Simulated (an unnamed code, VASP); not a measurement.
BN in VASP and in the unnamed code

The input INCAR:

```
SYSTEM = BN
  PREC = Accurate
  ENCUT = 520
  EDIFF = 1E-7
  ISMEAR = 0
  SIGMA = 0.02
  LREAL = .FALSE.
  LASPH = .TRUE.
  NELM = 120
  ALGO = Normal
  ISIF = 2
  LWAVE = .FALSE.
  LCHARG = .FALSE.
  GGA = CA
  IBRION = 2
  NSW = 60
  EDIFFG = -0.002
  GGA_COMPAT = .FALSE.
  NELMIN = 4
```

Contents of KPOINTS:

```
regular mesh
0
G
  9 9 9
  0 0 0
```

POSCAR

```
BN
1.0
    0.0209197678      1.7839756734      1.7839756734
    1.7839756734      0.0209197678      1.7839756734
    1.7839756734      1.7839756734      0.0209197678
B N
1 1
Direct
    0.0002179651      0.0002179651      0.0002179651
    0.2497820349      0.2497820349      0.2497820349
```

Input for the unnamed code:

```yaml
crystal:
  lattice:
    - [0.0209197678, 1.7839756734, 1.7839756734]
    - [1.7839756734, 0.0209197678, 1.7839756734]
    - [1.7839756734, 1.7839756734, 0.0209197678]
  atoms:
    - { symbol: B, position: [0.0002179651, 0.0002179651, 0.0002179651] }
    - { symbol: "N", position: [0.2497820349, 0.2497820349, 0.2497820349] }
basis:
  ecutwfc: 420
kpoints:
  mp_grid: { grid: [9, 9, 9] }
hamiltonian:
  xc: lda
  pseudopotentials: { kind: paw, paw: { folder: soft_1 } }
scf:
  occupations: { method: gaussian, width: 0.02 }
output:
  forces: true
  stress: true
  eigenvalues: true
relax:
  adjacent_minimum: "off"
  f_tol: 0.002
  max_steps: 40
```

Change from the starting cell: strained cell.

Alike in both runs: task relaxation of the atoms; functional LDA; k mesh 9 × 9 × 9; occupations gaussian, width 0.02 eV; no spin polarisation.

|  | VASP | unnamed code |
| --- | --- | --- |
| version | VASP 6.6.1 | unnamed code |
| potentials or method | VASP PAW LDA potentials, release 64 (B, N), cutoff 520 eV | scalar-relativistic, plane waves, PAW |
| valence electrons in the cell | 8 | 8 |

|  | VASP | unnamed code | unnamed code less VASP |
| --- | --- | --- | --- |
| gap on the k mesh at the Fermi level, each at its own relaxed structure (eV) | 4.52 | 4.53 | +0.012 |

LDA's correlation is that of Perdew and Zunger in VASP and of Perdew and Wang (1992) in the unnamed code. The unnamed code's warnings: stress scf threshold loose.

Run times:

|  | VASP | unnamed code |
| --- | --- | --- |
| wall time | not given | 0.5 s |
| run on | 1 core | 4 threads |
| processor | Intel Xeon 8259CL | Intel Xeon 6975P-C (Granite Rapids) |
| launch command | `mpirun -np 1 vasp_std > vasp.out` | `dft run input.yaml --threads 4 --pin off --max-ram 10240MiB --backend cpu --events-out ev --progress --plain --runs-dir out` |

Each run was timed once on a host shared with other jobs, which can slow it. The unnamed code's time covers its whole relaxation, of 2 steps. The unnamed code was a development build.
